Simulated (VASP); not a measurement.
A run of VASP 6.6.1 is set up as follows.

Contents of INCAR:

```
SYSTEM = InP
PREC     = Accurate       ! precision mode
ENCUT    = 520            ! plane-wave cutoff, eV
EDIFF    = 1E-8           ! SCF threshold, eV
ISMEAR   = -1             ! smearing method
SIGMA    = 0.05           ! smearing width, eV
LREAL    = .FALSE.        ! projectors in reciprocal space
LASPH    = .TRUE.         ! aspherical terms in the spheres
NELM     = 80             ! most SCF steps
ALGO     = Normal         ! electronic algorithm
ISIF     = 2              ! what is computed and relaxed
LWAVE    = .FALSE.        ! write WAVECAR
LCHARG   = .FALSE.        ! write CHGCAR
GGA      = CA             ! functional
LEFG     = .TRUE.       
NBANDS   = 16             ! bands
```

File KPOINTS:

```
Automatic mesh
0
G
  11 11 11
  0 0 0
```

The input POSCAR:

```
InP
1.0
    0.0285500000      2.8692750000      2.8692750000
    2.8692750000      0.0285500000      2.8692750000
    2.8692750000      2.8692750000      0.0285500000
In P
1 1
Direct
    0.0000000000      0.0000000000      0.0000000000
    0.5000000000      0.5000000000      0.5000000000
```

Potentials or basis: VASP PAW LDA potentials, release 64 (In_d, P).

Run with:

```sh
$ cat potpaw_LDA.64/In_d/POTCAR potpaw_LDA.64/P/POTCAR > POTCAR
$ mpirun -np 1 vasp_std > vasp.out
```

Question: Predict the pressure.

Answer: -9.6 GPa.

Question: What does it give for the band gap on the k mesh?

Answer: Zero (bands 9 and 10 overlap by 2.30 eV).

Electric field gradients, principal values (V/Å²):
```tsv
atom	least	middle	greatest (by size)
1 In	1.899	1.899	-3.797
2 P	0.116	0.116	-0.231
```

Caveat: the cell differs from its parent crystal (equal xy, yz and zx shear strains of +1 %); the cell stands under tension; without QUAD_EFG the Cq values of the log hold for a quadrupole moment of 1 mb, not for the nuclei; spin-orbit coupling is left out, which moves the levels of the heavy elements.

The VASP run behind this (2 atoms in its input) took 42 s of wall time on one MPI rank of Intel Xeon 6975P-C (Granite Rapids). The host was shared with other jobs, which can slow a run.
